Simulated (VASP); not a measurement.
Input of a VASP 6.6.1 run:

INCAR

```
SYSTEM = AlSi62
PREC     = Accurate       ! precision mode
ENCUT    = 520            ! plane-wave cutoff, eV
EDIFF    = 1E-6           ! SCF threshold, eV
ISMEAR   = 0              ! smearing method
SIGMA    = 0.05           ! smearing width, eV
LREAL    = Auto         
LASPH    = .TRUE.         ! aspherical terms in the spheres
NELM     = 60             ! most SCF steps
ALGO     = Normal         ! electronic algorithm
ISIF     = 2              ! what is computed and relaxed
LWAVE    = .FALSE.        ! write WAVECAR
LCHARG   = .FALSE.        ! write CHGCAR
GGA      = PE             ! functional
IVDW     = 12             ! dispersion correction
NBANDS   = 162            ! bands
NELECT   = 252.0
```

The input KPOINTS:

```
Automatic mesh
0
G
  1 1 1
  0 0 0
```

The input POSCAR:

```
AlSi62
1.0
   10.8600000000      0.0000000000      0.0000000000
    0.0000000000     10.8600000000      0.0000000000
    0.0000000000      0.0000000000     10.8600000000
Si Al
62 1
Direct
    0.5022732965     -0.0036450276     -0.0022687845
    0.6246641805      0.1232674033      0.1240328729
    0.7517299263      0.2481616943     -0.0002974217
    0.8757164825      0.3744892265      0.1246729282
    0.7508375691      0.0006867403      0.2503167587
    0.8719797422      0.1308348987      0.3806152855
    0.0018059853     -0.0018703499      0.0009323204
    0.1247658379      0.1255140884      0.1267557090
    0.2521517495      0.2484438306      0.0009234807
    0.3769834254      0.3753116943      0.1230660221
    0.5077223757      0.4954109576     -0.0076605893
    0.6279894107      0.6222735727      0.1207544199
    0.7548219153      0.7426441068     -0.0075825046
    0.8749802026      0.8733123389      0.1231193370
    0.2506132597     -0.0003788214      0.2493206262
    0.3732267956      0.1254609576      0.3752099448
    0.4991116022      0.2484508287      0.2479183241
    0.6237875691      0.3734600368      0.3727066298
    0.7509347145      0.4993077348      0.2494745856
    0.8768140884      0.6264230203      0.3726923573
    0.4990719153     -0.0018701657      0.4982020258
    0.6237572744      0.1228890424      0.6231637201
    0.7460728361      0.2590445672      0.5088361878
    0.7509040516     -0.0003186924      0.7490197974
    0.8768038674      0.1228523020      0.8761872928
    0.0020819521      0.4984911602     -0.0002410681
    0.1270197053      0.6255965009      0.1240353591
    0.2539449355      0.7479325046     -0.0023029466
    0.3759866483      0.8742578269      0.1240701657
   -0.0009058932      0.2511405157      0.2524386740
    0.1193541436      0.3782838858      0.3806687845
    0.2495356354      0.4993651013      0.2503320442
    0.3758857274      0.6255292818      0.3729562615
    0.5022981584      0.7479325967      0.2461493554
    0.6246742173      0.8743613260      0.3729801105
   -0.0009155617      0.0026501842      0.5009175875
    0.1193860958      0.1308895948      0.6279635359
    0.2476302947      0.2511552486      0.5008908840
    0.3753956722      0.3744988950      0.6242684162
    0.5002817680      0.4985398711      0.4979357274
    0.6379903315      0.6122830571      0.6226618785
    0.7517379374      0.7499733886      0.4978926335
    0.8757353591      0.8748709945      0.6242623389
    0.2495837017      0.0006650092      0.7490888582
    0.3759286372      0.1232180479      0.8753169429
    0.5003122468      0.2481294659      0.7482838858
    0.6380248619      0.3729471455      0.8620177716
    0.8773627072      0.6123908840      0.8622036832
    0.0018187845      0.7511220994      0.2479212707
    0.1247696133      0.8770388582      0.3752282689
   -0.0089162983      0.5041470534      0.5089905157
    0.1273971455      0.6264884899      0.6231757827
    0.2521366483      0.7511798343      0.4981432781
    0.3769244015      0.8733072744      0.6250356354
   -0.0088544199      0.2590891344      0.7538792818
    0.1273767956      0.3734571823      0.8761918969
    0.2505672192      0.4993175875      0.7490240331
    0.3793132597      0.6222422652      0.8719905157
    0.5076434622      0.7425940147      0.7451681400
    0.6279530387      0.8709744015      0.8720186924
    0.0021245856      0.7499682320      0.7482651013
    0.1270566298      0.8743441989      0.8753585635
    0.8369919890      0.4129891344      0.6628945672
```

Potentials or basis: VASP PAW PBE potentials, release 64 (Si, Al).

Launch:

```sh
$ cat potpaw_PBE.64/Si/POTCAR potpaw_PBE.64/Al/POTCAR > POTCAR
$ mpirun -np 1 vasp_gam > vasp.out
```

Q: Predict the dispersion energy per atom.

A: -0.313 eV.

Q: Estimate the largest force.

A: 0.011 eV/Å.

Forces on the atoms (eV/Å):
```
Si   0.000 -0.002 -0.003
Si  -0.003 -0.001 -0.001
Si   0.000 -0.002 -0.002
Si   0.001 -0.001  0.001
Si   0.001 -0.002  0.009
Si   0.002  0.002  0.001
Si  -0.001  0.002 -0.003
Si   0.001 -0.003  0.002
Si  -0.005  0.005 -0.005
Si   0.000 -0.002 -0.001
Si  -0.004  0.005  0.000
Si   0.001 -0.001  0.004
Si  -0.004  0.000 -0.004
Si   0.001 -0.001 -0.002
Si   0.001  0.000  0.002
Si  -0.002 -0.002 -0.001
Si   0.001  0.001  0.002
Si   0.002 -0.002 -0.006
Si  -0.002  0.001  0.001
Si   0.001 -0.002 -0.004
Si   0.000  0.002 -0.002
Si   0.004 -0.003  0.001
Si  -0.005 -0.003 -0.005
Si  -0.001  0.000  0.005
Si   0.000 -0.001 -0.002
Si   0.002  0.003 -0.004
Si   0.001  0.002 -0.002
Si   0.000  0.003 -0.001
Si  -0.001  0.000 -0.001
Si   0.000  0.002  0.001
Si  -0.002 -0.002  0.002
Si   0.001 -0.002  0.006
Si   0.003  0.001 -0.002
Si  -0.001  0.001  0.000
Si   0.002 -0.003 -0.002
Si  -0.001  0.000  0.000
Si  -0.002  0.002 -0.001
Si  -0.002  0.003  0.000
Si  -0.001 -0.001  0.000
Si  -0.002  0.004 -0.003
Si  -0.001  0.004 -0.003
Si  -0.005  0.002 -0.002
Si   0.001  0.001  0.000
Si  -0.002  0.000  0.002
Si   0.001 -0.003  0.002
Si   0.000  0.002  0.003
Si  -0.001 -0.005  0.000
Si   0.004  0.001 -0.003
Si   0.000 -0.001  0.002
Si   0.001  0.001 -0.002
Si   0.007  0.004 -0.007
Si   0.000 -0.003  0.000
Si  -0.004 -0.002  0.001
Si   0.003 -0.002  0.001
Si   0.004 -0.003  0.009
Si   0.001 -0.003  0.000
Si   0.000  0.001  0.004
Si  -0.005 -0.003  0.002
Si   0.003 -0.002  0.001
Si   0.003  0.005  0.000
Si   0.000 -0.001  0.007
Si   0.001 -0.003 -0.001
Al   0.002  0.007  0.003
```

Caveat: the k points lie up to 0.58 Å⁻¹ apart; the cell carries a net charge on a neutralising background, which shifts energy and pressure.

Cost: the PBE+D3(BJ) single point behind this (63 atoms in its input) took 2.8 min on one MPI rank of AMD EPYC 9R45 (Zen 5). The host was shared with other jobs, which can slow a run.
